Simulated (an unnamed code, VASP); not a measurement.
## Two plane-wave programs on Sr

```xyz
2
Lattice="4.6548 0.0000 0.0000 -2.3274 4.0312 0.0000 0.0000 0.0000 7.6140" Properties=species:S:1:pos:R:3 pbc="T T T"
Sr    0.0000    2.6875    1.9035
Sr    2.3274    1.3437    5.7105
```

Change from the starting cell: strain +0.080 along x and y, +0.080 along z, atoms carried along.

Alike in both runs: task single point; functional r2SCAN; k mesh 12 × 12 × 8; occupations gaussian, width 0.15 eV; no spin polarisation.

|  | VASP | unnamed code |
| --- | --- | --- |
| version | VASP 6.6.1 | unnamed code |
| potentials or method | VASP PAW PBE potentials, release 64 (Sr_sv) | scalar-relativistic, plane waves, PAW |
| plane-wave cutoff (eV) | 520 | 500 |
| valence electrons in the cell | 20 | 20 |

```tsv
	VASP	unnamed code	unnamed code less VASP
gap on the k mesh at the Fermi level (eV)	none	none	-
pressure (GPa)	-1.9	-1.9	0.00
```

VASP's potentials were made for PBE, not for r2SCAN. A gap of «none» marks a metal or a gap that the smearing closes.

How long it took:

|  | VASP | unnamed code |
| --- | --- | --- |
| wall time | not given | 19 s |
| run on | 1 core | 1 thread |
| processor | Intel Xeon 6975P-C (Granite Rapids) | Arm Neoverse V2 |
| launch command | `mpirun -np 1 vasp_std > vasp.out` | `dft run input.yaml --threads 1 --pin off --max-ram 2560MiB --backend cpu --events-out ev --progress --plain --runs-dir out` |

Each time is that of a single run on a host shared with other jobs, which can slow it. A time includes anything else that the run computed. The unnamed code was a development build.
